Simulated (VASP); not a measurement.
A run of VASP 6.6.1 is set up as follows.

The input INCAR:

```
SYSTEM = Si2WC3
  PREC = Accurate
  ENCUT = 600
  EDIFF = 1E-6
  ISMEAR = 0
  SIGMA = 0.2
  LREAL = .FALSE.
  LASPH = .TRUE.
  NELM = 120
  ALGO = Normal
  ISIF = 2
  LWAVE = .FALSE.
  LCHARG = .TRUE.
  GGA = PE
  LELF = .TRUE.
  LVHAR = .TRUE.
  NBANDS = 26
  GGA_COMPAT = .FALSE.
```

KPOINTS

```
regular mesh
0
G
  4 4 4
  0 0 0
```

POSCAR

```
Si2WC3
1.0
    2.1588045463      1.2463863860      3.8243912920
   -2.1588045463      1.2463863860      3.8243912920
    0.0000000000     -2.4927727719      3.8243912920
Si W C
2 1 3
Direct
    0.6003005144      0.6003005144      0.6003005144
    0.3996994856      0.3996994856      0.3996994856
    0.0000000000      0.0000000000      0.0000000000
    0.5000000000      0.0000000000      0.0000000000
    0.0000000000      0.5000000000      0.0000000000
    0.0000000000      0.0000000000      0.5000000000
```

Potentials or basis: VASP PAW PBE potentials, release 64 (Si, W_sv, C).

Launch:

```sh
$ cat potpaw_PBE.64/Si/POTCAR potpaw_PBE.64/W_sv/POTCAR potpaw_PBE.64/C/POTCAR > POTCAR
$ mpirun -np 1 vasp_std > vasp.out
```

(1) Estimate the band gap on the k mesh.

(2) What does it give for the largest force?

Results:

(1) zero (band 17 reaches 10.66 eV, above the bottom of band 18 at 9.26 eV).

(2) 0.042 eV/Å.

Caveat: the k points lie up to 0.44 Å⁻¹ apart; spin-orbit coupling is left out, which moves the levels of the heavy elements.

Time and hardware: the PBE single point behind this (6 atoms in its input) needed 48 s on one MPI rank of Intel Xeon 8259CL. The host was shared, so the time is rough.
